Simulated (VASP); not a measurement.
Wanted: the native input for a VASP 6.6.1 run.

```
Task                   : single point
Functional             : LDA
Potentials or basis    : VASP PAW LDA potentials, release 64 (Ti_sv, O)
Cutoff                 : 600 eV
k mesh                 : 8 × 8 × 6
Occupations            : gaussian, width 0.05 eV
Spin                   : no spin polarisation
Dipole correction      : no
Further INCAR settings : ALGO = Normal; EDIFF = 1e-06; NBANDS = 33
```

The structure of TiO2 lies in POSCAR:

```
TiO2
1.0
    2.6439701434     -2.6439844221     -0.0197498717
    2.6439701434      2.6439844221     -0.0197498717
   -2.6076207123      0.0000000000      4.8188044061
Ti O
2 4
Direct
    0.1250838811      0.8749161189      0.2500000000
    0.8749161189      0.1250838811      0.7500000000
    0.3329229847      0.0831208130      0.6659429413
    0.6670770153      0.9168791870      0.3340570587
    0.9168791870      0.6670770153      0.8340570587
    0.0831208130      0.3329229847      0.1659429413
```

This cell differs from its parent crystal: strain +0.0150 x Voigt [0, 0, 1, 0, 0, 0].

One way to write it, as run:

INCAR

```
PREC     = Accurate       # precision mode
ENCUT    = 600            # plane-wave cutoff, eV
EDIFF    = 1E-6           # SCF threshold, eV
ISMEAR   = 0              # smearing method
SIGMA    = 0.05           # smearing width, eV
LREAL    = F              # projectors in reciprocal space
LASPH    = T              # aspherical terms in the spheres
NELM     = 120            # most SCF steps
ALGO     = Normal         # electronic algorithm
ISIF     = 2              # what is computed and relaxed
LWAVE    = F              # write WAVECAR
LCHARG   = F              # write CHGCAR
GGA      = CA             # functional
NBANDS   = 33             # bands
GGA_COMPAT= F
```

KPOINTS

```
Automatic mesh
0
Gamma
  8 8 6
```

Potentials or basis: VASP PAW LDA potentials, release 64 (Ti_sv, O).

The run is started by

```sh
$ cat potpaw_LDA.64/Ti_sv/POTCAR potpaw_LDA.64/O/POTCAR > POTCAR
$ mpirun -np 1 vasp_std > vasp.out
```

Results of the run:

| Item | Value |
| --- | --- |
| Pressure | -2.4 GPa |
| Largest force | 0.243 eV/Å |
| Band gap on the k mesh | 2.09 eV (least direct gap 2.42 eV) |

Caveat: the cell differs from its parent crystal (strain +0.0150 x Voigt [0, 0, 1, 0, 0, 0]).

Wall time 9.2 min on 1 thread of Oxide Virtual Turin-like Processor, with other jobs on the host, peak memory 0.31 GiB.
